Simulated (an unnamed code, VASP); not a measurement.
Two plane-wave programs on Hf5C3

Contents of INCAR:

```
PREC = Accurate
ENCUT = 600
EDIFF = 1E-7
ISMEAR = 0
SIGMA = 0.2
LREAL = F
LASPH = T
NELM = 100
ALGO = Normal
ISIF = 3
LWAVE = F
LCHARG = F
GGA = PE
IBRION = 2
NSW = 36
EDIFFG = -0.08
```

File KPOINTS:

```
Automatic mesh
0
Gamma
  3 3 3
```

Contents of POSCAR:

```
Hf5C3
1.0
    3.2802617000      1.8938599800      3.7957976100
   -3.2802617000      1.8938599800      3.7957976100
    0.0000000000     -3.7877199600      3.7957976100
Hf C
5 3
Direct
    0.7508292700      0.7508292700      0.7508292700
    0.2491707300      0.2491707300      0.2491707300
    0.2741512400      0.7258487600      0.5000000000
    0.5000000000      0.2741512400      0.7258487600
    0.7258487600      0.5000000000      0.2741512400
    0.5967653900      0.5967653900      0.5967653900
    0.4032346100      0.4032346100      0.4032346100
    0.0000000000      0.0000000000      0.0000000000
```

Input for the unnamed code:

```yaml
crystal:
  lattice:
    - [3.2802617, 1.89385998, 3.79579761]
    - [-3.2802617, 1.89385998, 3.79579761]
    - [0.0, -3.78771996, 3.79579761]
  atoms:
    - { symbol: Hf, position: [0.75082927, 0.75082927, 0.75082927] }
    - { symbol: Hf, position: [0.24917073, 0.24917073, 0.24917073] }
    - { symbol: Hf, position: [0.27415124, 0.72584876, 0.5] }
    - { symbol: Hf, position: [0.5, 0.27415124, 0.72584876] }
    - { symbol: Hf, position: [0.72584876, 0.5, 0.27415124] }
    - { symbol: C, position: [0.59676539, 0.59676539, 0.59676539] }
    - { symbol: C, position: [0.40323461, 0.40323461, 0.40323461] }
    - { symbol: C, position: [0.0, 0.0, 0.0] }
basis:
  ecutwfc: 420
kpoints:
  mp_grid: { grid: [3, 3, 3] }
hamiltonian:
  xc: pbe
scf:
  occupations: { method: gaussian, width: 0.2 }
  lower_state_search: "off"
output:
  forces: true
  stress: true
  eigenvalues: true
relax:
  adjacent_minimum: "off"
  f_tol: 0.08
  max_steps: 16
  cell: { stress_tol: 0.8 }
```

Alike in both runs: task relaxation of cell and atoms; functional PBE; k mesh 3 × 3 × 3; occupations gaussian, width 0.2 eV; no spin polarisation.

|  | VASP | unnamed code |
| --- | --- | --- |
| version | VASP 6.6.1 | unnamed code |
| potentials or method | VASP PAW PBE potentials, release 64 (Hf_pv, C), cutoff 600 eV | scalar-relativistic, plane waves, PAW |
| valence electrons in the cell | 62 | 142 |

```tsv
	VASP	unnamed code	unnamed code less VASP
gap on the k mesh at the Fermi level, each at its own relaxed structure (eV)	none	none	-
relaxed volume (Å³/atom)	22.89	23.00	+0.108
relaxed cell length with the largest relative difference (Å)	5.727	5.735	+0.0082
```

A gap of «none» marks a metal or a gap that the smearing closes. VASP's potentials hold 62 valence electrons a cell and the unnamed code's 142, so a difference there can come from the potentials and not from the codes.

The k mesh is coarse, so the values compare programs but aren't converged. Neither program's run includes spin-orbit coupling. Noted on VASP's run: the volume moved by over 15 %.

How long it took:

|  | unnamed code | VASP |
| --- | --- | --- |
| wall time | 64 s | not given |
| run on | 1 thread | 1 core |
| processor | Intel Xeon 6975P-C (Granite Rapids) | AMD EPYC 7R43 (Zen 3) |
| launch command | `dft run input.yaml --threads 1 --pin off --max-ram 2560MiB --backend cpu --events-out ev --progress --plain --runs-dir out` | `mpirun -np 1 vasp_std > vasp.out` |

Each time is that of a single run on a host shared with other jobs, which can slow it. The unnamed code's time covers its whole relaxation, of 11 steps. The unnamed code was a development build. These times show the scale of the cost.
